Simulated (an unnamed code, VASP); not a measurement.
**One calculation of Te2Pt, two programs**

File INCAR:

```
SYSTEM = Te2Pt
ALGO = Normal
DIPOL = 0.5 0.5 0.399
EDIFF = 1E-6
ENCUT = 400
GGA = PE
GGA_COMPAT = .FALSE.
IDIPOL = 3
ISIF = 2
ISMEAR = 0
IVDW = 12
LASPH = .TRUE.
LCHARG = .FALSE.
LDIPOL = .TRUE.
LREAL = .FALSE.
LWAVE = .FALSE.
NBANDS = 31
NELM = 120
NELMDL = -8
PREC = Accurate
SIGMA = 0.05
```

Contents of KPOINTS:

```
k-points
0
G
  9 9 1
  0 0 0
```

File POSCAR:

```
Te2Pt
1.0
    3.9734935633      0.0000000000      0.0000000000
   -1.9867467817      3.4411463676      0.0000000000
    0.0000000000      0.0000000000     23.1334675916
Te Pt
4 2
Direct
    0.6666666667      0.3333333333      0.1945233667
    0.3333333333      0.6666666667      0.3162834870
    0.8333333333      1.0000000000      0.4818444858
    0.5000000000      1.3333333333      0.6036046060
    0.0000000000      0.0000000000      0.2554034269
    0.1666666667      0.6666666667      0.5427245459
```

Input for the unnamed code:

```yaml
crystal:
  lattice:
    - [3.9734935633, 0.0, 0.0]
    - [-1.9867467817, 3.4411463676, 0.0]
    - [0.0, 0.0, 23.1334675916]
  atoms:
    - { symbol: Te, position: [0.6666666667, 0.3333333333, 0.1945233667] }
    - { symbol: Pt, position: [0.0, 0.0, 0.2554034269] }
    - { symbol: Te, position: [0.3333333333, 0.6666666667, 0.316283487] }
    - { symbol: Te, position: [0.8333333333, 1.0, 0.4818444858] }
    - { symbol: Pt, position: [0.1666666667, 0.6666666667, 0.5427245459] }
    - { symbol: Te, position: [0.5, 1.3333333333, 0.603604606] }
basis:
  ecutwfc: 420
kpoints:
  mp_grid: { grid: [9, 9, 1] }
hamiltonian:
  xc: pbe
  pseudopotentials: { kind: paw, paw: { folder: soft_1 } }
  dispersion: d3bj
scf:
  occupations: { method: gaussian, width: 0.05 }
output:
  forces: true
  eigenvalues: true
efield:
  axis: 3
  dipole_correction: true
  ramp_width: 0.04
```

Alike in both runs: task single point; functional PBE; dispersion D3(BJ); k mesh 9 × 9 × 1; occupations gaussian, width 0.05 eV; no spin polarisation.

|  | VASP | unnamed code |
| --- | --- | --- |
| version | VASP 6.6.1 | unnamed code |
| potentials or method | VASP PAW PBE potentials, release 64 (Te, Pt), cutoff 400 eV | scalar-relativistic, plane waves, PAW |
| valence electrons in the cell | 44 | 100 |

VASP gave:

* gap on the k mesh at the Fermi level (eV): 0.47
* least direct gap on the mesh (eV): 0.82
* rms of the force components (eV/Å): 0.035

Problem. What did the unnamed code give for the same quantities?

Solution. gap on the k mesh at the Fermi level (eV): 0.47; least direct gap on the mesh (eV): 0.84; rms of the force components (eV/Å): 0.040.

VASP's potentials hold 44 valence electrons a cell and the unnamed code's 100, so a difference there can come from the potentials and not from the codes.

Neither program's run includes spin-orbit coupling.

Run times:

- unnamed code: 106 s of wall time on 1 thread of an Arm Neoverse V1, started by `dft run input.yaml --threads 1 --pin off --max-ram 3072MiB --backend cpu --events-out ev --progress --plain --runs-dir out`.

Each time is that of a single run on a shared host, so it is rough. A time includes anything else that the run computed. The unnamed code was a development build.
